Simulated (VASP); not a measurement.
# Au (Fm-3m) in VASP: notebook

Runs on Au. Level: LDA. Tasks: single point, relaxation of cell and atoms.

Everything below comes from runs of VASP 6.6.1. Logs are shortened: lines on timing, memory, paths and dates and some standing lists are left out, and cuts for length are marked.

## (1) The cell of the first run

Symmetry: Fm-3m, No. 225, cubic system. The conventional cell has a = 4.048 Å, b = 4.048 Å, c = 4.048 Å, α = 90.00°, β = 90.00°, γ = 90.00°. Within 3.8 Å of Au (site symmetry m-3m) lie 12 Au at 2.86 Å.

## (2) Single point, LDA

File INCAR:

```
PREC = Accurate
ENCUT = 520
EDIFF = 1E-6
ISMEAR = 1
SIGMA = 0.1
LREAL = F
LASPH = T
NELM = 60
ALGO = Normal
ISIF = 2
LWAVE = F
LCHARG = T
LELF = T
LVHAR = T
NBANDS = 12
```

File KPOINTS:

```
Automatic mesh
0
Gamma
  18 18 18
```

File POSCAR:

```
Au
1.0
    0.0000000000      2.0241931228      2.0241931228
    2.0241931228      0.0000000000      2.0241931228
    2.0241931228      2.0241931228      0.0000000000
Au
1
Direct
    0.0000000000      0.0000000000      0.0000000000
```

Potentials or basis: VASP PAW LDA potentials, release 64 (Au).

Launch:

```bash
> cat potpaw_LDA.64/Au/POTCAR > POTCAR
> mpirun -np 1 vasp_std > vasp.out
```

OUTCAR:

```text
PREC = Accurate
   ENCUT = 520
   EDIFF = 1E-6
   ISMEAR = 1
   LREAL = F
   LASPH = T
   NELM = 60
   ISIF = 2

 ion  position               nearest neighbor table
   1  0.000  0.000  0.000-

  LATTYP: Found a face centered cubic cell.
 ALAT       =     4.0483862456

  Lattice vectors:

 A1 = (   0.0000000000,   2.0241931228,   2.0241931228)
 A2 = (   2.0241931228,   0.0000000000,   2.0241931228)
 A3 = (   2.0241931228,   2.0241931228,   0.0000000000)

Analysis of symmetry for initial positions (statically):
=====================================================================
 Subroutine PRICEL returns:
 Original cell was already a primitive cell.

 Routine SETGRP: Setting up the symmetry group for a
 face centered cubic supercell.

 Subroutine GETGRP returns: Found 48 space group operations
 (whereof 48 operations were pure point group operations)
 out of a pool of 48 trial point group operations.

The static configuration has the point symmetry O_h .

Analysis of symmetry for dynamics (positions and initial velocities):
=====================================================================
 Subroutine PRICEL returns:
 Original cell was already a primitive cell.

 Routine SETGRP: Setting up the symmetry group for a
 face centered cubic supercell.

 Subroutine GETGRP returns: Found 48 space group operations
 (whereof 48 operations were pure point group operations)
 out of a pool of 48 trial point group operations.

The dynamic configuration has the point symmetry O_h .

 Subroutine INISYM returns: Found 48 space group operations
 (whereof 48 operations are pure point group operations),
 and found     1 'primitive' translations

----------------------------------------------------------------------------------------

                                     Primitive cell

  volume of cell :      16.5877

  direct lattice vectors                    reciprocal lattice vectors
     0.000000000  2.024193123  2.024193123    -0.247012004  0.247012004  0.247012004
     2.024193123  0.000000000  2.024193123     0.247012004 -0.247012004  0.247012004
     2.024193123  2.024193123  0.000000000     0.247012004  0.247012004 -0.247012004

  length of vectors
     2.862641367  2.862641367  2.862641367     0.427837341  0.427837341  0.427837341

[... 77 lines left out ...]
   NELM   =     60;   NELMIN=  2; NELMDL= -5     # of ELM steps
   EDIFF  = 0.1E-05   stopping-criterion for ELM
   LREAL  =      F    real-space projection
   EDIFFG = 0.1E-04   stopping-criterion for IOM
   NSW    =      0    number of steps for IOM
   IBRION =     -1    ionic relax: 0-MD 1-quasi-New 2-CG
   NFREE  =      0    steps in history (QN), initial steepest desc. (CG)
   ISIF   =      2    stress and relaxation
   ISYM   =      2    0-nonsym 1-usesym 2-fastsym
   POTIM  = 0.5000    time-step for ionic-motion
   TEBEG  =    0.0;   TEEND  =   0.0 temperature during run
   PSTRESS=    0.0 pullay stress
   NELECT =      11.0000    total number of electrons
   NUPDOWN=      -1.0000    fix difference up-down
   EMIN   =  10.00;   EMAX   =-10.00  energy-range for DOS
   EFERMI =   0.00;   METHOD = LEGACY
   ISMEAR =     1;   SIGMA  =   0.10  broadening in eV -4-tet -1-fermi 0-gaus
   EFERMI_NEDOS =   21; number of points for ismear=-14 and -15
   IALGO  =     38    algorithm
   IMIX   =      4    mixing-type and parameters
     AMIX     =   0.40;   BMIX     =  1.00
     AMIX_MAG =   1.60;   BMIX_MAG =  1.00
  volume/ion in A,a.u.               =      16.59       111.94
  Fermi-wavevector in a.u.,A,eV,Ry     =   1.427613  2.697797 27.729741  2.038078
  Thomas-Fermi vector in A             =   2.547764
   LORBIT       =      0    0 simple, 1 ext, 2 COOP (PROOUT), +10 PAW based schemes
   GGA     = CA    functional components
   LHFCALC =     F    Hartree Fock is set to
   AEXX    =    0.0000 exact exchange contribution
   IVDW    =     0    specifies the selected vdW correction
   LEPSILON=     F    determine dielectric tensor
   LRPA    =     F    only Hartree local field effects (RPA)
 non-spin polarized calculation
 Methfessel and Paxton  Order N= 1 SIGMA  =   0.10
  energy-cutoff  :      520.00
  volume of cell :       16.59
 maximum number of plane-waves:       459
 NGX is ok and might be reduce to    24

 number of electron      10.9999999 magnetization

 Free energy of the ion-electron system (eV)
  ---------------------------------------------------
  ext. energy  EPLUGINS =         0.00000000
  ---------------------------------------------------
  free energy    TOTEN  =        -4.44533191 eV

  energy without entropy =       -4.44518756  energy(sigma->0) =       -4.44528379

 E-fermi :   9.7246     XC(G=0): -13.1396

 val. band max:        9.7189776371   @ k =   0.5000   0.1667   0.0556
 cond. band min:       9.7427063068   @ k =   0.5000   0.2778   0.1111
 fundamental gap:      0.0237286696
 Fermi energy:         9.7245981141

 k-point     1 :       0.0000    0.0000    0.0000
  band No.  band energies     occupation
      1      -0.4547      2.00000
      2       4.8915      2.00000
      3       4.8915      2.00000
      4       4.8915      2.00000
      5       6.5051      2.00000
      6       6.5052      2.00000
      7      24.1940      0.00000
      8      28.3046      0.00000
      9      28.3046      0.00000
     10      28.3046      0.00000
     11      33.4214      0.00000
     12      38.3072      0.00000
[... 331 lines left out ...]
 k-point    24 :      -0.2222    0.0556    0.0000
  band No.  band energies     occupation
      1       1.3831      2.00000
      2       4.6030      2.00000
      3       5.2133      2.00000
      4       5.2539      2.00000
      5       6.3976      2.00000
      6       6.9076      2.00000
      7      21.4841      0.00000
      8      25.3875      0.00000
      9      28.4942      0.00000
     10      30.6882      0.00000
     11      31.4089      0.00000
     12      32.8179      0.00000

 [... further k-points ...]
[... 5 lines left out ...]
  --------------------------------------------------------------------------------------
  -------------------------------------------------------------------------------------
  Total        0.0526123      0.0526123      0.0526123      0.0000000      0.0000000      0.0000000
  in kB        5.0817312      5.0817312      5.0817312      0.0000000      0.0000000      0.0000000
  external PRESSURE =       5.0817312 kB  Pullay stress =       0.0000000 kB

 VOLUME and BASIS-vectors are now :
 -----------------------------------------------------------------------------
  energy-cutoff  :      520.00
  volume of cell :       16.59
      direct lattice vectors                 reciprocal lattice vectors
     0.000000000  2.024193123  2.024193123    -0.247012004  0.247012004  0.247012004
     2.024193123  0.000000000  2.024193123     0.247012004 -0.247012004  0.247012004
     2.024193123  2.024193123  0.000000000     0.247012004  0.247012004 -0.247012004

 POSITION                                       TOTAL-FORCE (eV/Angst)
 -----------------------------------------------------------------------------------
      0.00000      0.00000      0.00000         0.000000      0.000000      0.000000
 -----------------------------------------------------------------------------------
    total drift:                               -0.000000      0.000000      0.000000

  FREE ENERGIE OF THE ION-ELECTRON SYSTEM (eV)
  ---------------------------------------------------
  free  energy   TOTEN  =        -4.4453319056 eV

  energy  without entropy=       -4.4451875567  energy(sigma->0) =       -4.44528379
```

OSZICAR:

```text
N       E                     dE             d eps       ncg     rms          rms(c)
DAV:   1     0.488963484124E+02    0.48896E+02   -0.55847E+03  4852   0.819E+02
DAV:   2    -0.406806992375E+01   -0.52964E+02   -0.50294E+02  5588   0.189E+02
DAV:   3    -0.476949968211E+01   -0.70143E+00   -0.70062E+00  5660   0.208E+01
DAV:   4    -0.477176145827E+01   -0.22618E-02   -0.22617E-02  5628   0.137E+00
DAV:   5    -0.477177710089E+01   -0.15643E-04   -0.15643E-04  5716   0.108E-01    0.105E+01
DAV:   6    -0.447271524851E+01    0.29906E+00   -0.79668E-01  5072   0.715E+00    0.642E+00
DAV:   7    -0.444877689509E+01    0.23938E-01   -0.69376E-02  5520   0.207E+00    0.294E+00
DAV:   8    -0.444533498615E+01    0.34419E-02   -0.21014E-03  5236   0.464E-01    0.274E-01
DAV:   9    -0.444533167922E+01    0.33069E-05   -0.92386E-06  5636   0.282E-02    0.162E-02
DAV:  10    -0.444533190565E+01   -0.22643E-06   -0.94981E-07  4944   0.705E-03
   1 F= -.44453319E+01 E0= -.44452838E+01  d E =-.144349E-03
```

It took 22 s on 1 thread of Oxide Virtual Turin-like, shared host; peak memory 0.13 GiB.

Results:

| Item | Value |
| --- | --- |
| Free energy | -4.4453 eV |
| Pressure | 0.5 GPa |
| Band gap on the k mesh | zero (an odd number of electrons rules out a gap without spin polarisation) |

Caveat: spin-orbit coupling is left out, which moves the levels of the heavy elements.

(Continued in part 2 of 2.)

The gap in the log of VASP goes by the Fermi energy; the results here count the filled bands.